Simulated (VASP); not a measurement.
# GaAs (F-43m) in VASP: notebook

GaAs is run at these levels: LDA; tasks: single point, relaxation of cell and atoms.

Program: VASP 6.6.1. These are calculated values, not measurements. Logs are shortened: lines on timing, memory, paths and dates and some standing lists are left out, and cuts for length are marked.

## Step 1: The cell of the first run

Symmetry: F-43m, No. 216, cubic system. Conventional cell: a = 5.603 Å, b = 5.603 Å, c = 5.603 Å, α = 90.00°, β = 90.00°, γ = 90.00°. Ga (site symmetry -43m) has 4 As at 2.43 Å within 3.2 Å. As (site symmetry -43m) has 4 Ga at 2.43 Å within 3.2 Å.

## Step 2: Single point, LDA

The input, INCAR:

```
ALGO     = Normal         # electronic algorithm
EDIFF    = 1E-7           # SCF threshold, eV
ENCUT    = 520            # plane-wave cutoff, eV
ISIF     = 2              # what is computed and relaxed
ISMEAR   = 0              # smearing method
LASPH    = T              # aspherical terms in the spheres
LCHARG   = F              # write CHGCAR
LREAL    = F              # projectors in reciprocal space
LWAVE    = F              # write WAVECAR
NBANDS   = 16             # bands
NELM     = 100            # most SCF steps
PREC     = Accurate       # precision mode
SIGMA    = 0.1            # smearing width, eV
```

The input, KPOINTS:

```
k-points
0
Gamma
  12 12 12
```

The input, POSCAR:

```
GaAs
1.0
    0.0000000000      2.8016907859      2.8016907859
    2.8016907859      0.0000000000      2.8016907859
    2.8016907859      2.8016907859      0.0000000000
Ga As
1 1
Direct
    0.0000000000      0.0000000000      0.0000000000
    0.7500000000      0.7500000000      0.7500000000
```

Potentials or basis: VASP PAW LDA potentials, release 64 (Ga_d, As).

Run with:

```sh
$ cat potpaw_LDA.64/Ga_d/POTCAR potpaw_LDA.64/As/POTCAR > POTCAR
$ mpirun -np 1 vasp_std > vasp.out
```

OUTCAR:

```text
EDIFF = 1E-7
   ENCUT = 520
   ISIF = 2
   ISMEAR = 0
   LASPH = T
   LREAL = F
   NELM = 100
   PREC = Accurate

 ion  position               nearest neighbor table
   1  0.000  0.000  0.000-   2 2.43   2 2.43   2 2.43   2 2.43
   2  0.750  0.750  0.750-   1 2.43   1 2.43   1 2.43   1 2.43

  LATTYP: Found a face centered cubic cell.
 ALAT       =     5.6033815718

  Lattice vectors:

 A1 = (   0.0000000000,   2.8016907859,   2.8016907859)
 A2 = (   2.8016907859,   0.0000000000,   2.8016907859)
 A3 = (   2.8016907859,   2.8016907859,   0.0000000000)

Analysis of symmetry for initial positions (statically):
=====================================================================
 Subroutine PRICEL returns:
 Original cell was already a primitive cell.

 Routine SETGRP: Setting up the symmetry group for a
 face centered cubic supercell.

 Subroutine GETGRP returns: Found 24 space group operations
 (whereof 24 operations were pure point group operations)
 out of a pool of 48 trial point group operations.

The static configuration has the point symmetry T_d .

Analysis of symmetry for dynamics (positions and initial velocities):
=====================================================================
 Subroutine PRICEL returns:
 Original cell was already a primitive cell.

 Routine SETGRP: Setting up the symmetry group for a
 face centered cubic supercell.

 Subroutine GETGRP returns: Found 24 space group operations
 (whereof 24 operations were pure point group operations)
 out of a pool of 48 trial point group operations.

The dynamic configuration has the point symmetry T_d .

 Subroutine INISYM returns: Found 24 space group operations
 (whereof 24 operations are pure point group operations),
 and found     1 'primitive' translations

----------------------------------------------------------------------------------------

                                     Primitive cell

  volume of cell :      43.9836

  direct lattice vectors                    reciprocal lattice vectors
     0.000000000  2.801690786  2.801690786    -0.178463663  0.178463663  0.178463663
     2.801690786  0.000000000  2.801690786     0.178463663 -0.178463663  0.178463663
     2.801690786  2.801690786  0.000000000     0.178463663  0.178463663 -0.178463663

  length of vectors
     3.962189107  3.962189107  3.962189107     0.309108131  0.309108131  0.309108131

  position of ions in fractional coordinates (direct lattice)
     0.000000000  0.000000000  0.000000000
     0.750000000  0.750000000  0.750000000

  ion indices of the primitive-cell ions
   primitive index   ion index
                 1           1
                 2           2

----------------------------------------------------------------------------------------

 KPOINTS: k-points

Automatic generation of k-mesh.
 Grid dimensions read from file:
 generate k-points for:   12   12   12

 Generating k-lattice:

  Cartesian coordinates                     Fractional coordinates (reciprocal lattice)
    -0.014871972  0.014871972  0.014871972     0.083333333  0.000000000  0.000000000
     0.014871972 -0.014871972  0.014871972     0.000000000  0.083333333  0.000000000
     0.014871972  0.014871972 -0.014871972     0.000000000  0.000000000  0.083333333

  Length of vectors
     0.025759011  0.025759011  0.025759011

  Shift w.r.t. Gamma in fractional coordinates (k-lattice)
     0.000000000  0.000000000  0.000000000

 Subroutine IBZKPT returns following result:
 ===========================================

 Found     72 irreducible k-points:

 Following reciprocal coordinates:
            Coordinates               Weight
  0.000000  0.000000  0.000000      1.000000
  0.083333  0.000000  0.000000      8.000000
  0.166667  0.000000  0.000000      8.000000
  0.250000  0.000000  0.000000      8.000000
  0.333333  0.000000  0.000000      8.000000
  0.416667  0.000000  0.000000      8.000000
[... 16 lines left out ...]
  0.500000  0.166667  0.000000     24.000000
 -0.416667  0.166667  0.000000     24.000000
 [... further k-points ...]
   k-points           NKPTS =     72   k-points in BZ     NKDIM =     72   number of bands    NBANDS=     16
   number of dos      NEDOS =    301   number of ions     NIONS =      2
   total plane-waves  NPLWV =  27000
   dimension x,y,z NGX =    30 NGY =   30 NGZ =   30
   dimension x,y,z NGXF=    60 NGYF=   60 NGZF=   60
   ions per type =               1   1
   NGX,Y,Z   is equivalent  to a cutoff of  12.59, 12.59, 12.59 a.u.
   NGXF,Y,Z  is equivalent  to a cutoff of  25.17, 25.17, 25.17 a.u.
 SYSTEM =  unknown system
   PREC   = accura    normal or accurate (medium, high low for compatibility)
   ISTART =      0    job   : 0-new  1-cont  2-samecut
   ICHARG =      2    charge: 1-file 2-atom 10-const
   ISPIN  =      1    spin polarized calculation?
   LNONCOLLINEAR =      F non collinear calculations
   LSORBIT =      F    spin-orbit coupling
   LASPH  =      T    aspherical Exc in radial PAW
   ENCUT  =  520.0 eV  38.22 Ry    6.18 a.u.   7.37  7.37  7.37*2*pi/ulx,y,z
   NELM   =    100;   NELMIN=  2; NELMDL= -5     # of ELM steps
   EDIFF  = 0.1E-06   stopping-criterion for ELM
   LREAL  =      F    real-space projection
   EDIFFG = 0.1E-05   stopping-criterion for IOM
   NSW    =      0    number of steps for IOM
   IBRION =     -1    ionic relax: 0-MD 1-quasi-New 2-CG
   NFREE  =      0    steps in history (QN), initial steepest desc. (CG)
   ISIF   =      2    stress and relaxation
   ISYM   =      2    0-nonsym 1-usesym 2-fastsym
   POTIM  = 0.5000    time-step for ionic-motion
   TEBEG  =    0.0;   TEEND  =   0.0 temperature during run
   PSTRESS=    0.0 pullay stress
   NELECT =      18.0000    total number of electrons
   NUPDOWN=      -1.0000    fix difference up-down
   EMIN   =  10.00;   EMAX   =-10.00  energy-range for DOS
   EFERMI =   0.00;   METHOD = LEGACY
   ISMEAR =     0;   SIGMA  =   0.10  broadening in eV -4-tet -1-fermi 0-gaus
   EFERMI_NEDOS =   21; number of points for ismear=-14 and -15
   IALGO  =     38    algorithm
   IMIX   =      4    mixing-type and parameters
     AMIX     =   0.40;   BMIX     =  1.00
     AMIX_MAG =   1.60;   BMIX_MAG =  1.00
  volume/ion in A,a.u.               =      21.99       148.41
  Fermi-wavevector in a.u.,A,eV,Ry     =   1.215445  2.296859 20.099990  1.477308
  Thomas-Fermi vector in A             =   2.350832
   LORBIT       =      0    0 simple, 1 ext, 2 COOP (PROOUT), +10 PAW based schemes
   GGA     = CA    functional components
   LHFCALC =     F    Hartree Fock is set to
   AEXX    =    0.0000 exact exchange contribution
   IVDW    =     0    specifies the selected vdW correction
   LEPSILON=     F    determine dielectric tensor
   LRPA    =     F    only Hartree local field effects (RPA)
 non-spin polarized calculation
 Gauss-broadening in eV      SIGMA  =   0.10
  energy-cutoff  :      520.00
  volume of cell :       43.98
 maximum number of plane-waves:      1243
 NGX is ok and might be reduce to    30
   NGX = 15   NGY = 15   NGZ = 15

 number of electron      18.0000013 magnetization

 Free energy of the ion-electron system (eV)
  ---------------------------------------------------
  ext. energy  EPLUGINS =         0.00000000
  ---------------------------------------------------
  free energy    TOTEN  =        -9.64202536 eV

  energy without entropy =       -9.64202527  energy(sigma->0) =       -9.64202531

 E-fermi :   4.3370     XC(G=0): -10.0313

 val. band max:        4.0595803420   @ k =   0.0000   0.0000   0.0000
 cond. band min:       4.5950723888   @ k =   0.0000   0.0000   0.0000
 fundamental gap:      0.5354920468
 Fermi energy:         4.3369960281

 k-point     1 :       0.0000    0.0000    0.0000
  band No.  band energies     occupation
      1     -10.9181      2.00000
      2     -10.9181      2.00000
      3     -10.9181      2.00000
      4     -10.8332      2.00000
      5     -10.8332      2.00000
      6      -8.9002      2.00000
[... 8 lines left out ...]
     15      14.2986      0.00000
     16      14.2986      0.00000

 k-point     2 :       0.0833    0.0000    0.0000
  band No.  band energies     occupation
      1     -10.9250      2.00000
      2     -10.9163      2.00000
      3     -10.9163      2.00000
      4     -10.8334      2.00000
      5     -10.8334      2.00000
      6      -8.8152      2.00000
[... 8 lines left out ...]
     15      13.7026      0.00000
     16      13.7026      0.00000

 k-point     3 :       0.1667    0.0000    0.0000
  band No.  band energies     occupation
      1     -10.9426      2.00000
      2     -10.9117      2.00000
      3     -10.9117      2.00000
      4     -10.8335      2.00000
      5     -10.8335      2.00000
      6      -8.5676      2.00000
[... 8 lines left out ...]
     15      13.1268      0.00000
     16      13.1268      0.00000

 k-point     4 :       0.2500    0.0000    0.0000
  band No.  band energies     occupation
      1     -10.9647      2.00000
      2     -10.9060      2.00000
      3     -10.9060      2.00000
      4     -10.8330      2.00000
      5     -10.8330      2.00000
      6      -8.1806      2.00000
[... 8 lines left out ...]
     15      13.1086      0.00000
     16      13.1086      0.00000

 k-point     5 :       0.3333    0.0000    0.0000
  band No.  band energies     occupation
      1     -10.9850      2.00000
      2     -10.9011      2.00000
      3     -10.9011      2.00000
      4     -10.8316      2.00000
      5     -10.8316      2.00000
      6      -7.7048      2.00000
[... 8 lines left out ...]
     15      13.7653      0.00000
     16      13.7653      0.00000

 k-point     6 :       0.4167    0.0000    0.0000
  band No.  band energies     occupation
      1     -10.9990      2.00000
      2     -10.8982      2.00000
      3     -10.8982      2.00000
      4     -10.8299      2.00000
      5     -10.8299      2.00000
      6      -7.2548      2.00000
[... 8 lines left out ...]
     15      14.9389      0.00000
     16      14.9389      0.00000

 k-point     7 :       0.5000    0.0000    0.0000
  band No.  band energies     occupation
      1     -11.0040      2.00000
      2     -10.8973      2.00000
      3     -10.8973      2.00000
      4     -10.8291      2.00000
      5     -10.8291      2.00000
      6      -7.0518      2.00000
[... 8 lines left out ...]
     15      16.0107      0.00000
     16      16.0107      0.00000

 k-point     8 :       0.0833    0.0833    0.0000
  band No.  band energies     occupation
      1     -10.9290      2.00000
      2     -10.9147      2.00000
      3     -10.9147      2.00000
      4     -10.8346      2.00000
      5     -10.8323      2.00000
      6      -8.7869      2.00000
[... 8 lines left out ...]
     15      12.9179      0.00000
     16      14.4122      0.00000

 k-point     9 :       0.1667    0.0833    0.0000
  band No.  band energies     occupation
      1     -10.9433      2.00000
      2     -10.9110      2.00000
      3     -10.9101      2.00000
      4     -10.8360      2.00000
      5     -10.8315      2.00000
      6      -8.5935      2.00000
[... 8 lines left out ...]
     15      13.0439      0.00000
     16      14.0642      0.00000
[... 172 lines left out ...]
 k-point    19 :       0.1667    0.1667    0.0000
  band No.  band energies     occupation
      1     -10.9555      2.00000
      2     -10.9053      2.00000
      3     -10.9053      2.00000
      4     -10.8391      2.00000
      5     -10.8298      2.00000
      6      -8.4570      2.00000
[... 8 lines left out ...]
     15      13.6386      0.00000
     16      14.7523      0.00000

 k-point    20 :       0.2500    0.1667    0.0000
  band No.  band energies     occupation
      1     -10.9719      2.00000
      2     -10.9000      2.00000
      3     -10.8991      2.00000
      4     -10.8416      2.00000
      5     -10.8284      2.00000
      6      -8.1689      2.00000
[... 8 lines left out ...]
     15      14.5261      0.00000
     16      14.7502      0.00000

 k-point    21 :       0.3333    0.1667    0.0000
  band No.  band energies     occupation
      1     -10.9882      2.00000
      2     -10.8961      2.00000
      3     -10.8934      2.00000
      4     -10.8423      2.00000
      5     -10.8272      2.00000
      6      -7.7590      2.00000
[... 8 lines left out ...]
     15      14.7791      0.00000
     16      15.0696      0.00000

 k-point    22 :       0.4167    0.1667    0.0000
  band No.  band energies     occupation
      1     -11.0011      2.00000
      2     -10.8938      2.00000
      3     -10.8897      2.00000
      4     -10.8407      2.00000
      5     -10.8267      2.00000
      6      -7.2931      2.00000
[... 8 lines left out ...]
     15      15.0309      0.00000
     16      15.9467      0.00000

 k-point    23 :       0.5000    0.1667    0.0000
  band No.  band energies     occupation
      1     -11.0082      2.00000
      2     -10.8930      2.00000
      3     -10.8884      2.00000
      4     -10.8375      2.00000
      5     -10.8277      2.00000
      6      -6.9174      2.00000
[... 8 lines left out ...]
     15      15.6378      0.00000
     16      16.0383      0.00000

 k-point    24 :      -0.4167    0.1667    0.0000
  band No.  band energies     occupation
      1     -11.0083      2.00000
      2     -10.8932      2.00000
      3     -10.8894      2.00000
      4     -10.8343      2.00000
      5     -10.8304      2.00000
      6      -6.8558      2.00000
[... 8 lines left out ...]
     15      14.4883      0.00000
     16      15.1638      0.00000

 [... further k-points ...]

------------------------ aborting loop because EDIFF is reached ----------------------------------------

  FORCE on cell =-STRESS in cart. coord.  units (eV):
  Direction    XX          YY          ZZ          XY          YZ          ZX
  --------------------------------------------------------------------------------------
  -------------------------------------------------------------------------------------
  Total        0.0866891      0.0866891      0.0866891     -0.0000000      0.0000000      0.0000000
  in kB        3.1577978      3.1577978      3.1577978     -0.0000000      0.0000000      0.0000000
  external PRESSURE =       3.1577978 kB  Pullay stress =       0.0000000 kB

 VOLUME and BASIS-vectors are now :
 -----------------------------------------------------------------------------
  energy-cutoff  :      520.00
  volume of cell :       43.98
      direct lattice vectors                 reciprocal lattice vectors
     0.000000000  2.801690786  2.801690786    -0.178463663  0.178463663  0.178463663
     2.801690786  0.000000000  2.801690786     0.178463663 -0.178463663  0.178463663
     2.801690786  2.801690786  0.000000000     0.178463663  0.178463663 -0.178463663

 POSITION                                       TOTAL-FORCE (eV/Angst)
 -----------------------------------------------------------------------------------
      0.00000      0.00000      0.00000        -0.000000     -0.000000     -0.000000
      4.20254      4.20254      4.20254         0.000000      0.000000      0.000000
 -----------------------------------------------------------------------------------
    total drift:                                0.000001      0.000001      0.000000

  FREE ENERGIE OF THE ION-ELECTRON SYSTEM (eV)
  ---------------------------------------------------
  free  energy   TOTEN  =        -9.6420253568 eV

  energy  without entropy=       -9.6420252703  energy(sigma->0) =       -9.64202531
```

Run time: 30 s. Hardware: 1 thread of Intel Xeon Platinum 8488C (Sapphire Rapids), shared host; peak memory 0.18 GiB.

Results:

```yaml
Free_energy: -9.6420 eV
Pressure: 0.3 GPa
Band_gap_on_the_k_mesh: 0.54 eV, direct
```

Levels at points of the mesh, in eV from the valence-band top:
| k point | band 5 | band 6 | band 7 | band 8 | band 9 | band 10 | band 11 | band 12 | band 13 | band 14 |
| --- | --- | --- | --- | --- | --- | --- | --- | --- | --- | --- |
| (0.00, 0.00, 0.00) | -14.89 | -12.96 | 0.00 | 0.00 | 0.00 | 0.54 | 3.68 | 3.68 | 3.68 | 7.43 |
| (0.50, 0.00, 0.00) | -14.89 | -11.11 | -6.84 | -1.19 | -1.19 | 0.94 | 4.59 | 4.59 | 7.59 | 10.41 |
| (0.50, 0.50, 0.00) | -14.88 | -10.34 | -7.00 | -2.79 | -2.79 | 1.29 | 1.54 | 10.26 | 10.26 | 11.04 |

A k mesh can miss the band edges.

## Step 3: Single point, LDA

The input, INCAR:

```
SYSTEM = GaAs
PREC = Accurate
ENCUT = 520
EDIFF = 1E-7
ISMEAR = 0
SIGMA = 0.02
LREAL = .False.
LASPH = .True.
NELM = 100
ALGO = Normal
ISIF = 2
LWAVE = .False.
LCHARG = .False.
NBANDS = 16
```

The input, KPOINTS:

```
Automatic mesh
0
Gamma
  12 12 12
  0 0 0
```

POSCAR is that of step 2.

Potentials or basis: VASP PAW LDA potentials, release 64 (Ga_d, As).

Run with:

```sh
$ cat potpaw_LDA.64/Ga_d/POTCAR potpaw_LDA.64/As/POTCAR > POTCAR
$ mpirun -np 1 vasp_std > vasp.out
```

Run time: 29 s. Hardware: 1 thread of Intel Xeon Platinum 8488C (Sapphire Rapids), shared host; peak memory 0.18 GiB.

It converged, with:

```
Free energy            : -9.6420 eV
Pressure               : 0.3 GPa
Band gap on the k mesh : 0.54 eV, direct
```

Levels at points of the mesh, in eV from the valence-band top:
```
           k point  band 5  band 6  band 7  band 8  band 9  band 10  band 11  band 12  band 13  band 14
(0.00, 0.00, 0.00)  -14.89  -12.96    0.00    0.00    0.00     0.54     3.68     3.68     3.68     7.43
(0.50, 0.00, 0.00)  -14.89  -11.11   -6.84   -1.19   -1.19     0.94     4.59     4.59     7.59    10.41
(0.50, 0.50, 0.00)  -14.88  -10.34   -7.00   -2.79   -2.79     1.29     1.54    10.26    10.26    11.04
```

[end of part 1 of 2]
